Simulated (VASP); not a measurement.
A run of VASP 6.6.1 is set up as follows.

Contents of INCAR:

```
SYSTEM = Ta4Br
PREC = Accurate
ENCUT = 520
EDIFF = 1E-6
ISMEAR = 0
SIGMA = 0.1
LREAL = .False.
LASPH = .True.
NELM = 80
ALGO = Normal
ISIF = 2
LWAVE = .False.
LCHARG = .False.
GGA = PE
NBANDS = 34
```

The input KPOINTS:

```
Automatic mesh
0
Gamma
  4 4 4
  0 0 0
```

POSCAR

```
Ta4Br
1.0
    4.6845694204      0.0000000000      0.0000000000
    0.0000000000      4.6845694204      0.0000000000
    0.0000000000      0.0000000000      4.6845694204
Ta Br
4 1
Direct
    0.0000000000      0.5000000000      0.5000000000
    0.5000000000      0.5000000000      0.0000000000
    0.5000000000      0.0000000000      0.5000000000
    0.0000000000      0.0000000000      0.0000000000
    0.5000000000      0.5000000000      0.5000000000
```

Potentials or basis: VASP PAW PBE potentials, release 64 (Ta_pv, Br).

Command:

```bash
$ cat potpaw_PBE.64/Ta_pv/POTCAR potpaw_PBE.64/Br/POTCAR > POTCAR
$ mpirun -np 1 vasp_std > vasp.out
```

(1) Estimate the band gap on the k mesh.

(2) What does it give for the pressure?

Results:

(1) zero (an odd number of electrons rules out a gap without spin polarisation).

(2) 0.2 GPa.

Caveat: spin-orbit coupling is left out, which moves the levels of the heavy elements.

Run time: the PBE single point behind this (5 atoms in its input) took 16 s of wall time on one MPI rank of Intel Xeon 6975P-C (Granite Rapids). The host was shared with other jobs, which can slow a run.
